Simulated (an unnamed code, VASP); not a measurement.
## Si in VASP and in the unnamed code

```
CELL_PARAMETERS angstrom
0.00000 2.77117 2.67305
2.77117 0.00000 2.67305
2.77117 2.77117 0.00000
ATOMIC_POSITIONS crystal
Si 0.00000 0.00000 0.00000
Si 0.25000 0.25000 0.25000
```

Change from the starting cell: strained cell.

Alike in both runs: functional PBEsol; k mesh 10 × 10 × 10; occupations gaussian, width 0.02 eV; no spin polarisation.

The unnamed code relaxed the structure, and its values are those at the end. VASP's run is a single point on that final structure, the one shown.

|  | VASP | unnamed code |
| --- | --- | --- |
| version | VASP 6.6.1 | unnamed code |
| potentials or method | VASP PAW PBE potentials, release 64 (Si) | scalar-relativistic, plane waves, PAW |
| plane-wave cutoff (eV) | 500 | 600 |
| valence electrons in the cell | 8 | 8 |

```csv
,VASP,unnamed code,unnamed code less VASP
gap on the k mesh at the Fermi level (eV),0.14,0.14,+0.005
least direct gap on the mesh (eV),2.26,2.27,+0.003
pressure (GPa),-2.0,-2.1,-0.10
```

VASP's potentials were made for PBE, not for PBEsol. The unnamed code's warnings: stress scf threshold loose.

Run times:

- unnamed code: 0.92 s of wall time on 4 threads of an Intel Xeon Platinum 8375C (Ice Lake), started by `dft run input.yaml --threads 4 --pin off --max-ram 8192MiB --backend cpu --events-out ev --progress --plain --runs-dir out`.

Each run was timed once on a shared host, so it is rough. The unnamed code's time covers its whole relaxation. The unnamed code was a development build. These times show the scale of the cost.
